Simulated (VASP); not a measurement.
The system is Na2ICl.

```
CELL_PARAMETERS angstrom
2.14136 1.23631 6.97776
-2.14136 1.23631 6.97776
0.00000 -2.47263 6.97776
ATOMIC_POSITIONS crystal
Cl 0.00000 0.00000 0.00000
I 0.50000 0.50000 0.50000
Na 0.26032 0.26032 0.26032
Na 0.73968 0.73968 0.73968
```

Base run:

| Item | Value |
| --- | --- |
| Program | VASP 6.6.1 |
| Functional | PBE |
| Potentials or basis | VASP PAW PBE potentials, release 64 (Cl, I, Na_pv) |
| Cutoff | 500 eV |
| k mesh | 6 × 6 × 6 |
| Occupations | fermi-dirac, width 0.001 eV |
| Spin | no spin polarisation |

Its results: band gap on the k mesh 3.19 eV; pressure 0.7 GPa.

After a change of settings the same cell gave: band gap on the k mesh 3.88 eV; pressure -0.1 GPa. Which change was it?
A. occupations from fermi-dirac, width 0.001 eV to fermi-dirac, width 0.05 eV
B. functional from PBE to r2SCAN; cutoff from 500 eV to 550 eV; occupations from fermi-dirac, width 0.001 eV to gaussian, width 0.01 eV
C. occupations from fermi-dirac, width 0.001 eV to tetrahedron
D. occupations from fermi-dirac, width 0.001 eV to gaussian, width 0.01 eV; dispersion from none to D4

B.

Caveats: spin-orbit coupling is left out, which moves the levels of the heavy elements; the PAW data sets were made with another functional, which shifts forces and pressure a little (at least some runs).

Wall-clock times with 4 atoms in the input: PBE+D4 single point, 1.7 min; PBE single point (5 runs), 1.7 to 2.2 min each; r2SCAN single point, 7.8 min. They ran on one MPI rank of Intel Xeon 6975P-C (Granite Rapids). Launch command: `mpirun -np 1 vasp_std > vasp.out`. This isn't a like-for-like benchmark. The hosts were shared with other jobs, which can slow a run.
